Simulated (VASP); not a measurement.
Runs of VASP 6.6.1 on Ni. The structure is that of space group Fm-3m (No. 225), or close to it. The cells are those of the table. 

```csv
spin,cell,k mesh,cutoff (eV),smearing,gap on the mesh (eV),pressure (GPa),moment (μB)
"collinear, ferromagnetic start","a = 2.490 Å, angles 60.0°, 1 atom",25 × 25 × 25,520,fermi-dirac 0.05 eV,none,-7.1,0.74
"collinear, ferromagnetic start","a = 2.458 Å, angles 60.0°, 1 atom",25 × 25 × 25,520,fermi-dirac 0.05 eV,none,(a),0.73
"non-collinear, typed start, SOC","a = 2.458 Å, angles 60.0°, 1 atom",15 × 15 × 15,520,fermi-dirac 0.05 eV,-,0.3,(b)
off,"a = 2.451 Å, angles 60.0°, 1 atom",15 × 15 × 15,660,fermi-dirac 0.1 eV,none,0.5,-
```

Alike in all rows: task single point; level r2SCAN; potentials or basis VASP PAW PBE potentials, release 64 (Ni).

Question: Estimate the missing entries.

Answer: (a) 1.0; (b) 0.69.

Caveats: the PAW data sets were made with another functional, which shifts forces and pressure a little; the cell stands under tension (at least some runs).

A gap of «none» marks levels without a gap at the run's occupations.

Wall time of the runs: r2SCAN single point (3 runs), 55 s to 17 min each; r2SCAN single point with spin-orbit coupling, 50 min. They ran on one MPI rank of Intel Xeon 8259CL or Intel Xeon 8481C. Launch command of the longest: `mpirun -np 1 vasp_ncl > vasp.out`. This isn't a like-for-like benchmark. The hosts were shared with other jobs, which can slow a run.
